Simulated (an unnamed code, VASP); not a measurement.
# One calculation of Co2C, two programs

```xyz
3
Lattice="0.0000 2.3834 2.3834 2.3834 0.0000 2.3834 2.3834 2.3834 0.0000" Properties=species:S:1:pos:R:3 pbc="T T T"
C     0.0000    0.0000    0.0000
Co    1.1917    1.1917    1.1917
Co    3.5751    3.5751    3.5751
```

Alike in both runs: task single point; functional LDA; k mesh 6 × 6 × 6; no spin polarisation.

```csv
,VASP,unnamed code
version,VASP 6.6.1,unnamed code
potentials or method,"VASP PAW LDA potentials, release 64 (C, Co), cutoff 600 eV",PAW plane waves
occupations,"fermi-dirac, width 0.1 eV",fermi-dirac
valence electrons in the cell,22,38
```

|  | VASP | unnamed code | unnamed code less VASP |
| --- | --- | --- | --- |
| gap on the k mesh at the Fermi level (eV) | none | none | - |
| pressure (GPa) | -22.5 | -22.5 | -0.03 |

LDA's correlation is that of Perdew and Zunger in VASP and of Perdew and Wang (1992) in the unnamed code. A gap of «none» marks a metal or a gap that the smearing closes. VASP's potentials hold 22 valence electrons a cell and the unnamed code's 38, so a difference there can come from the potentials and not from the codes.

The k mesh is coarse, so the values compare programs but aren't converged.

How long it took:

- unnamed code: 0.85 s of wall time on 1 thread of an Arm Neoverse V1, started by `dft run input.yaml --threads 1 --pin off --max-ram 2560MiB --backend cpu --events-out ev --progress --plain --runs-dir out`.

Each time is that of a single run on a shared host, so it is rough. A time includes anything else that the run computed. The unnamed code was a development build. These times show the scale of the cost.
